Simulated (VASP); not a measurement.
InAs (lda), 2 atoms in the cell. The structure is orthorhombic, space group Imm2 (No. 44). The conventional cell has a = 4.253 Å, b = 4.304 Å, c = 6.005 Å, α = 90.00°, β = 90.00°, γ = 90.00°. In (site symmetry mm2) has 4 As at 2.61 to 2.62 Å within 3.4 Å. As (site symmetry mm2) has 4 In at 2.61 to 2.62 Å within 3.4 Å.  This cell differs from its parent crystal: strained cell.

| Item | Value |
| --- | --- |
| Program | VASP 6.6.1 |
| Task | single point |
| Functional | LDA |
| Potentials or basis | VASP PAW LDA potentials, release 64 (In_d, As) |
| Cutoff | 500 eV |
| k mesh | 10 × 10 × 10 |
| Occupations | gaussian, width 0.1 eV |
| Spin | no spin polarisation |
| Dipole correction | no |
| Further INCAR settings | ALGO = Normal; EDIFF = 1e-06; NBANDS = 16 |

Potentials or basis: VASP PAW LDA potentials, release 64 (In_d, As).

The run is started by

```console
$ cat potpaw_LDA.64/In_d/POTCAR potpaw_LDA.64/As/POTCAR > POTCAR
$ mpirun -np 1 vasp_std > vasp.out
```

Hardware: 1 thread of Intel(R) Xeon(R) 6975P-C (Granite Rapids), on a shared host.

Q: Estimate the wall time of this run.

A: Wall time 40 s on 1 thread of Intel(R) Xeon(R) 6975P-C (Granite Rapids), with other jobs on the host, peak memory 0.27 GiB. Counts: scf iterations 13, k points 171.
